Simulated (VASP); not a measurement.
Input of a VASP 6.6.1 run:

File INCAR:

```
SYSTEM = HfC5
PREC = Accurate
ENCUT = 600
EDIFF = 1E-6
ISMEAR = 0
SIGMA = 0.1
LREAL = .FALSE.
LASPH = .TRUE.
NELM = 120
ALGO = Normal
ISIF = 2
LWAVE = .FALSE.
LCHARG = .FALSE.
GGA = PE
NBANDS = 24
GGA_COMPAT = .FALSE.
```

Contents of KPOINTS:

```
regular mesh
0
G
  4 4 4
  0 0 0
```

Contents of POSCAR:

```
HfC5
1.0
    0.0000000000      3.5647878600      3.5647878600
    3.5647878600      0.0000000000      3.5647878600
    3.5647878600      3.5647878600      0.0000000000
Hf C
1 5
Direct
    0.7500000000      0.7500000000      0.7500000000
    0.0000000000      0.0000000000      0.0000000000
    0.4279621900      0.4279621900      0.4279621900
    0.4279621900      0.4279621900      0.7161134300
    0.4279621900      0.7161134300      0.4279621900
    0.7161134300      0.4279621900      0.4279621900
```

Potentials or basis: VASP PAW PBE potentials, release 64 (Hf_pv, C).

The run is started by

```sh
$ cat potpaw_PBE.64/Hf_pv/POTCAR potpaw_PBE.64/C/POTCAR > POTCAR
$ mpirun -np 1 vasp_std > vasp.out
```

Question: Predict the largest force.

Answer: 6.982 eV/Å.

Question: Estimate the pressure.

Answer: -9.4 GPa.

Forces on the atoms (eV/Å):
```
Hf   0.000  0.000  0.000
C    0.000  0.000  0.000
C   -4.031 -4.031 -4.031
C    4.031  4.031 -4.031
C    4.031 -4.031  4.031
C   -4.031  4.031  4.031
```

Caveat: the k points lie up to 0.38 Å⁻¹ apart, too coarse for converged energies and pressures of a metal; forces of over 1 eV/Å act on the atoms, so gaps and moduli don't describe the material at rest.

Run time: the PBE single point behind this (6 atoms in its input) took 48 s (wall time) on one MPI rank of Intel Xeon (Emerald Rapids). The host was shared with other jobs.
